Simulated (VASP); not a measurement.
# NbH (Cm) in VASP: notebook

The runs below take NbH through single point, with PBEsol.

All numbers are computed with VASP 6.6.1; they aren't measurements. Logs are shortened: lines on timing, memory, paths and dates and some standing lists are left out, and cuts for length are marked.

## 1. The cell of the first run

The structure is monoclinic, space group Cm (No. 8). Conventional cell: a = 3.969 Å, b = 4.545 Å, c = 3.017 Å, α = 90.00°, β = 131.13°, γ = 90.00°. Within 2.1 Å of Nb (site symmetry m) lie 2 H at 1.60 to 1.88 Å. H (site symmetry m) has 2 Nb at 1.60 to 1.88 Å within 2.1 Å.

## 2. Single point, PBEsol (atom 2 (H) moved by (-0.450, -0.450) A along [1 1 0] and z)

The input, INCAR:

```
PREC     = Accurate       # precision mode
ENCUT    = 520            # plane-wave cutoff, eV
EDIFF    = 1E-7           # SCF threshold, eV
ISMEAR   = 0              # smearing method
SIGMA    = 0.15           # smearing width, eV
LREAL    = False          # projectors in reciprocal space
LASPH    = True           # aspherical terms in the spheres
NELM     = 100            # most SCF steps
ALGO     = Normal         # electronic algorithm
ISIF     = 2              # what is computed and relaxed
LWAVE    = False          # write WAVECAR
LCHARG   = False          # write CHGCAR
GGA      = PS             # functional
NBANDS   = 14             # bands
```

The input, KPOINTS:

```
regular mesh
0
Gamma
  20 20 20
```

The input, POSCAR:

```
NbH
1.0
   -1.6069640000      1.6069640000      1.9843010000
    1.6069640000     -1.6069640000      1.9843010000
    1.6069640000      1.6069640000     -1.9843010000
Nb H
1 1
Direct
    0.0000000000      0.0000000000      0.0000000000
    0.2876039771      0.2876039771     -0.1980119353
```

Potentials or basis: VASP PAW PBE potentials, release 64 (Nb_sv, H).

Command:

```console
cat potpaw_PBE.64/Nb_sv/POTCAR potpaw_PBE.64/H/POTCAR > POTCAR
mpirun -np 1 vasp_std > vasp.out
```

OUTCAR:

```text
PREC = Accurate
   ENCUT = 520
   EDIFF = 1E-7
   ISMEAR = 0
   LREAL = False
   LASPH = True
   NELM = 100
   ISIF = 2
   GGA = PS

 ion  position               nearest neighbor table
   1  0.000  0.000  0.000-   2 1.60   2 1.88
   2  0.288  0.288  0.802-   1 1.60   1 1.88

  LATTYP: Found a body centered tetragonal cell.
 ALAT       =     3.2139280000
 C/A-ratio  =     1.2348135988

  Lattice vectors:

 A1 = (  -1.6069640000,   1.6069640000,   1.9843010000)
 A2 = (   1.6069640000,  -1.6069640000,   1.9843010000)
 A3 = (   1.6069640000,   1.6069640000,  -1.9843010000)

Analysis of symmetry for initial positions (statically):
=====================================================================
 Subroutine PRICEL returns:
 Original cell was already a primitive cell.

 Routine SETGRP: Setting up the symmetry group for a
 body centered tetragonal supercell.

 Subroutine GETGRP returns: Found  2 space group operations
 (whereof  2 operations were pure point group operations)
 out of a pool of 16 trial point group operations.

The static configuration has the point symmetry C_1h.

Analysis of symmetry for dynamics (positions and initial velocities):
=====================================================================
 Subroutine PRICEL returns:
 Original cell was already a primitive cell.

 Routine SETGRP: Setting up the symmetry group for a
 body centered tetragonal supercell.

 Subroutine GETGRP returns: Found  2 space group operations
 (whereof  2 operations were pure point group operations)
 out of a pool of 16 trial point group operations.

The dynamic configuration has the point symmetry C_1h.

 Subroutine INISYM returns: Found  2 space group operations
 (whereof  2 operations are pure point group operations),
 and found     1 'primitive' translations

----------------------------------------------------------------------------------------

                                     Primitive cell

  volume of cell :      20.4965

  direct lattice vectors                    reciprocal lattice vectors
    -1.606964000  1.606964000  1.984301000     0.000000000  0.311145738  0.251977901
     1.606964000 -1.606964000  1.984301000     0.311145738  0.000000000  0.251977901
     1.606964000  1.606964000 -1.984301000     0.311145738  0.311145738  0.000000000

  length of vectors
     3.016971504  3.016971504  3.016971504     0.400380485  0.400380485  0.440026523

  position of ions in fractional coordinates (direct lattice)
     0.000000000  0.000000000  0.000000000
[... 89 lines left out ...]
   NELECT =      14.0000    total number of electrons
   NUPDOWN=      -1.0000    fix difference up-down
   EMIN   =  10.00;   EMAX   =-10.00  energy-range for DOS
   EFERMI =   0.00;   METHOD = LEGACY
   ISMEAR =     0;   SIGMA  =   0.15  broadening in eV -4-tet -1-fermi 0-gaus
   EFERMI_NEDOS =   21; number of points for ismear=-14 and -15
   IALGO  =     38    algorithm
   IMIX   =      4    mixing-type and parameters
     AMIX     =   0.40;   BMIX     =  1.00
     AMIX_MAG =   1.60;   BMIX_MAG =  1.00
  volume/ion in A,a.u.               =      10.25        69.16
  Fermi-wavevector in a.u.,A,eV,Ry     =   1.441753  2.724518 28.281778  2.078652
  Thomas-Fermi vector in A             =   2.560350
   LORBIT       =      0    0 simple, 1 ext, 2 COOP (PROOUT), +10 PAW based schemes
   GGA     = PS    functional components
   LHFCALC =     F    Hartree Fock is set to
   AEXX    =    0.0000 exact exchange contribution
   IVDW    =     0    specifies the selected vdW correction
   LEPSILON=     F    determine dielectric tensor
   LRPA    =     F    only Hartree local field effects (RPA)
 non-spin polarized calculation
 Gauss-broadening in eV      SIGMA  =   0.15
  energy-cutoff  :      520.00
  volume of cell :       20.50
 maximum number of plane-waves:       566
   NGX = 11   NGY = 11   NGZ = 11

 number of electron      13.9999999 magnetization

 Free energy of the ion-electron system (eV)
  ---------------------------------------------------
  ext. energy  EPLUGINS =         0.00000000
  ---------------------------------------------------
  free energy    TOTEN  =       -13.82698708 eV

  energy without entropy =      -13.81669741  energy(sigma->0) =      -13.82184225

 E-fermi :  10.6651     XC(G=0): -12.4539

 val. band max:       10.6644500100   @ k =   0.5000  -0.4000  -0.1500
 cond. band min:      10.6653825172   @ k =  -0.1000  -0.3000   0.1000
 fundamental gap:      0.0009325072
 Fermi energy:        10.6651007457

 k-point     1 :       0.0000    0.0000    0.0000
  band No.  band energies     occupation
      1     -44.2454      2.00000
      2     -19.9426      2.00000
      3     -19.8392      2.00000
      4     -19.7840      2.00000
      5       1.4042      2.00000
      6       9.3534      2.00000
      7      10.0585      2.00000
      8      11.4152      0.00000
      9      11.5769      0.00000
     10      12.5066      0.00000
     11      19.5402      0.00000
     12      21.9048      0.00000
     13      23.8989      0.00000
     14      25.8146      0.00000
[... 377 lines left out ...]
      1     -44.2349      2.00000
      2     -20.0127      2.00000
      3     -19.8502      2.00000
      4     -19.8000      2.00000
      5       1.6614      2.00000
      6       9.4397      2.00000
      7       9.9979      2.00000
      8      11.3000      0.00000
      9      11.4877      0.00000
     10      12.3508      0.00000
     11      19.9384      0.00000
     12      22.4221      0.00000
     13      24.0996      0.00000
     14      24.7787      0.00000

 [... further k-points ...]

------------------------ aborting loop because EDIFF is reached ----------------------------------------

  FORCE on cell =-STRESS in cart. coord.  units (eV):
  Direction    XX          YY          ZZ          XY          YZ          ZX
  --------------------------------------------------------------------------------------
  -------------------------------------------------------------------------------------
  Total        0.0739231      0.0739231      3.1487800      1.0015741     -1.1729306     -1.1729313
  in kB        5.7784475      5.7784475    246.1348205     78.2913551    -91.6860110    -91.6860648
  external PRESSURE =      85.8972385 kB  Pullay stress =       0.0000000 kB

 VOLUME and BASIS-vectors are now :
 -----------------------------------------------------------------------------
  energy-cutoff  :      520.00
  volume of cell :       20.50
      direct lattice vectors                 reciprocal lattice vectors
    -1.606964000  1.606964000  1.984301000     0.000000000  0.311145738  0.251977901
     1.606964000 -1.606964000  1.984301000     0.311145738  0.000000000  0.251977901
     1.606964000  1.606964000 -1.984301000     0.311145738  0.311145738  0.000000000

 POSITION                                       TOTAL-FORCE (eV/Angst)
 -----------------------------------------------------------------------------------
      0.00000      0.00000      0.00000         0.464257      0.464257     -3.930491
      1.28877      1.28877     -0.45000        -0.464257     -0.464257      3.930491
 -----------------------------------------------------------------------------------
    total drift:                               -0.000009     -0.000009     -0.000025

  FREE ENERGIE OF THE ION-ELECTRON SYSTEM (eV)
  ---------------------------------------------------
  free  energy   TOTEN  =       -13.8269870807 eV

  energy  without entropy=      -13.8166974125  energy(sigma->0) =      -13.82184225
```

Run time: 2.8 min. Hardware: 1 thread of Intel Xeon 6975P-C (Granite Rapids), shared host; peak memory 0.66 GiB.

Results:

```
Free energy            : -13.8270 eV
Pressure               : 8.6 GPa
Largest force          : 3.985 eV/Å
Band gap on the k mesh : zero (bands 7 and 8 overlap by 3.03 eV)
```

Forces in eV/Å, atoms in the order of the input:
```
Nb   0.464  0.464 -3.930
H   -0.464 -0.464  3.930
```

Caveat: the cell differs from its parent crystal (atom 2 (H) moved by (-0.450, -0.450) A along [1 1 0] and z); the cell stands under pressure; the PAW data sets were made with another functional, which shifts forces and pressure a little.

## 3. Single point, PBEsol (atom 2 (H) moved by (-0.450, -0.225) A along [1 1 0] and z)

The input, INCAR:

```
SYSTEM = NbH
  PREC = Accurate
  ENCUT = 520
  EDIFF = 1E-6
  ISMEAR = 0
  SIGMA = 0.15
  LREAL = .False.
  LASPH = .True.
  NELM = 100
  ALGO = Normal
  ISIF = 2
  LWAVE = .False.
  LCHARG = .False.
  GGA = PS
  NBANDS = 14
```

The input, KPOINTS:

```
Automatic mesh
0
Gamma
  20 20 20
  0 0 0
```

POSCAR, as its differences from that of step 2:

```diff
@@ -9,2 +9,2 @@
     0.0000000000      0.0000000000      0.0000000000
-    0.2876039771      0.2876039771     -0.1980119353
+    0.3442990048      0.3442990048     -0.1980119353
```

Potentials or basis: VASP PAW PBE potentials, release 64 (Nb_sv, H).

Command:

```console
cat potpaw_PBE.64/Nb_sv/POTCAR potpaw_PBE.64/H/POTCAR > POTCAR
mpirun -np 1 vasp_std > vasp.out
```

OUTCAR:

```text
SYSTEM = NbH
   PREC = Accurate
   ENCUT = 520
   EDIFF = 1E-6
   ISMEAR = 0
   LREAL = .False.
   LASPH = .True.
   NELM = 100
   ISIF = 2
   GGA = PS

 ion  position               nearest neighbor table
   1  0.000  0.000  0.000-   2 1.82   2 1.84
   2  0.344  0.344  0.802-   1 1.82   1 1.84

  LATTYP: Found a body centered tetragonal cell.
 ALAT       =     3.2139280000
 C/A-ratio  =     1.2348135988

  Lattice vectors:

 A1 = (  -1.6069640000,   1.6069640000,   1.9843010000)
[... 594 lines left out ...]
------------------------ aborting loop because EDIFF is reached ----------------------------------------

  FORCE on cell =-STRESS in cart. coord.  units (eV):
  Direction    XX          YY          ZZ          XY          YZ          ZX
  --------------------------------------------------------------------------------------
  -------------------------------------------------------------------------------------
  Total        0.4286036      0.4286036     -1.0079102      1.2586464     -0.4178013     -0.4178017
  in kB       33.5032196     33.5032196    -78.7866378     98.3862684    -32.6588271    -32.6588554
  external PRESSURE =      -3.9267329 kB  Pullay stress =       0.0000000 kB

 VOLUME and BASIS-vectors are now :
 -----------------------------------------------------------------------------
  energy-cutoff  :      520.00
  volume of cell :       20.50
      direct lattice vectors                 reciprocal lattice vectors
    -1.606964000  1.606964000  1.984301000     0.000000000  0.311145738  0.251977901
     1.606964000 -1.606964000  1.984301000     0.311145738  0.000000000  0.251977901
     1.606964000  1.606964000 -1.984301000     0.311145738  0.311145738  0.000000000

 POSITION                                       TOTAL-FORCE (eV/Angst)
 -----------------------------------------------------------------------------------
      0.00000      0.00000      0.00000        -0.537420     -0.537420     -1.236956
      1.28877      1.28877     -0.22500         0.537420      0.537420      1.236956
 -----------------------------------------------------------------------------------
    total drift:                               -0.000054     -0.000054     -0.000083

  FREE ENERGIE OF THE ION-ELECTRON SYSTEM (eV)
  ---------------------------------------------------
  free  energy   TOTEN  =       -14.3657592688 eV

  energy  without entropy=      -14.3548750311  energy(sigma->0) =      -14.36031715
```

stdout:

```text
POSCAR found type information on POSCAR NbH
 POSCAR found :  2 types and       2 ions
 scaLAPACK will be used
 -----------------------------------------------------------------------------
|                                                                             |
|                                                                             |
|     You enforced a specific xc type in the INCAR file but a different       |
|     I HOPE YOU KNOW WHAT YOU ARE DOING!                                     |
|                                                                             |
 -----------------------------------------------------------------------------

 LDA part: xc-table for (Slater+PW92), standard interpolation
 POSCAR, INCAR and KPOINTS ok, starting setup
 FFT: planning ... GRIDC
 FFT: planning ... GRID_SOFT
 FFT: planning ... GRID
 WAVECAR not read
 entering main loop
```

It took 2.4 min on 1 thread of Intel Xeon 6975P-C (Granite Rapids), shared host; peak memory 0.66 GiB.

Results:

```
Free energy            : -14.3658 eV
Pressure               : -0.4 GPa
Largest force          : 1.452 eV/Å
Band gap on the k mesh : zero (bands 7 and 8 overlap by 3.59 eV)
```

Forces on the atoms (eV/Å):
```
Nb  -0.537 -0.537 -1.237
H    0.537  0.537  1.237
```

Caveat: the cell differs from its parent crystal (atom 2 (H) moved by (-0.450, -0.225) A along [1 1 0] and z); the PAW data sets were made with another functional, which shifts forces and pressure a little.
